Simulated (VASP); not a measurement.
Write the native input for VASP 6.6.1 that does the following.

- Task: single point
- Functional: PBE
- Dispersion: D3(BJ)
- Potentials or basis: VASP PAW PBE potentials, release 64 (Al)
- Cutoff: 500 eV
- k mesh: 18 × 18 × 18
- Occupations: gaussian, width 0.1 eV
- Spin: no spin polarisation
- Dipole correction: no
- Further INCAR settings: ALGO = Normal; EDIFF = 1e-06; NBANDS = 8

The structure of Al lies in POSCAR:

```
Al
1.0
    0.0000000000      1.9908849991      1.9908849991
    1.9908849991      0.0000000000      1.9908849991
    1.9908849991      1.9908849991      0.0000000000
Al
1
Direct
    0.0000000000      0.0000000000      0.0000000000
```

These files were run (other wordings do the same):

INCAR

```
PREC = Accurate ; ENCUT = 500
EDIFF = 1E-6 ; ISMEAR = 0
SIGMA = 0.1 ; LREAL = F
LASPH = T ; NELM = 120
ALGO = Normal ; ISIF = 2
LWAVE = F ; LCHARG = T
GGA = PE ; IVDW = 12
LELF = T ; LVHAR = T
NBANDS = 8 ; GGA_COMPAT = F
```

KPOINTS

```
Automatic mesh
0
Gamma
  18 18 18
```

Potentials or basis: VASP PAW PBE potentials, release 64 (Al).

Run with:

```console
$ cat potpaw_PBE.64/Al/POTCAR > POTCAR
$ mpirun -np 1 vasp_std > vasp.out
```

Results of the run:

| Quantity | Value |
| --- | --- |
| Pressure | 0.0 GPa |
| Band gap on the k mesh | zero (an odd number of electrons rules out a gap without spin polarisation) |
| Dispersion energy per atom | -0.352 eV |

Run time: 11 s on 1 thread of Intel Xeon 8481C (shared host), peak memory 0.15 GiB.
